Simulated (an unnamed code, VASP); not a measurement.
Two plane-wave programs on SiF

The input INCAR:

```
SYSTEM = SiF
PREC = Accurate
ENCUT = 1350
EDIFF = 1E-7
ISMEAR = 0
SIGMA = 0.1
LREAL = .FALSE.
LASPH = .TRUE.
NELM = 120
ALGO = Normal
ISIF = 3
LWAVE = .FALSE.
LCHARG = .FALSE.
GGA = PE
IBRION = 2
NSW = 90
EDIFFG = -0.04
GGA_COMPAT = .FALSE.
NELMIN = 4
```

KPOINTS

```
Automatic mesh
0
G
  4 6 4
  0 0 0
```

Contents of POSCAR:

```
SiF
1.0
    4.0334906500      0.0000000000      0.0000000000
    0.0000000000      2.6700869600      0.0000000000
    0.0000000000      0.0000000000      4.1180629600
Si F
2 2
Direct
    0.2500000000      0.5000000000      0.8119999600
    0.7500000000      0.5000000000      0.1880000400
    0.2500000000      0.0000000000      0.3119999900
    0.7500000000      0.0000000000      0.6880000100
```

Input for the unnamed code:

```yaml
crystal:
  lattice:
    - [4.03349065, 0.0, 0.0]
    - [0.0, 2.67008696, 0.0]
    - [0.0, 0.0, 4.11806296]
  atoms:
    - { symbol: Si, position: [0.25, 0.5, 0.81199996] }
    - { symbol: Si, position: [0.75, 0.5, 0.18800004] }
    - { symbol: F, position: [0.25, 0.0, 0.31199999] }
    - { symbol: F, position: [0.75, 0.0, 0.68800001] }
basis:
  ecutwfc: 420
kpoints:
  mp_grid: { grid: [4, 6, 4] }
hamiltonian:
  xc: pbe
scf:
  occupations: { method: gaussian, width: 0.1 }
  lower_state_search: "off"
output:
  forces: true
  stress: true
  eigenvalues: true
relax:
  adjacent_minimum: "off"
  f_tol: 0.04
  max_steps: 70
  cell: { stress_tol: 0.4 }
```

Change from the starting cell: species swapped into the CdAu type (Pmma, No. 51).

Alike in both runs: task relaxation of cell and atoms; functional PBE; k mesh 4 × 6 × 4; occupations gaussian, width 0.1 eV; no spin polarisation.

|  | VASP | unnamed code |
| --- | --- | --- |
| version | VASP 6.6.1 | unnamed code |
| potentials or method | VASP PAW PBE potentials, release 64 (Si, F_h) | scalar-relativistic, plane waves, PAW |
| plane-wave cutoff (eV) | 1350 | 420 |
| valence electrons in the cell | 22 | 22 |

```csv
,VASP,unnamed code,unnamed code less VASP
"gap on the k mesh at the Fermi level, each at its own relaxed structure (eV)",none,none,-
relaxed volume (Å³/atom),15.47,16.32,+0.851
relaxed length of the cell vector where the two differ most in proportion (Å),5.193,5.467,+0.2739
```

A gap of «none» marks a metal or a gap that the smearing closes. One of these differences is far larger than is usual between the two programs; its cause wasn't traced.

The k mesh is coarse, so the values compare programs but aren't converged. Noted on VASP's run: the volume moved by over 15 %.

Cost of the runs:

- unnamed code: 43 s of wall time on 1 thread of an Arm Neoverse V2, started by `dft run input.yaml --threads 1 --pin off --max-ram 2560MiB --backend cpu --events-out ev --progress --plain --runs-dir out`.

Each time is that of a single run on a host shared with other jobs, which can slow it. The unnamed code's time covers its whole relaxation, of 26 steps. The unnamed code was a development build.
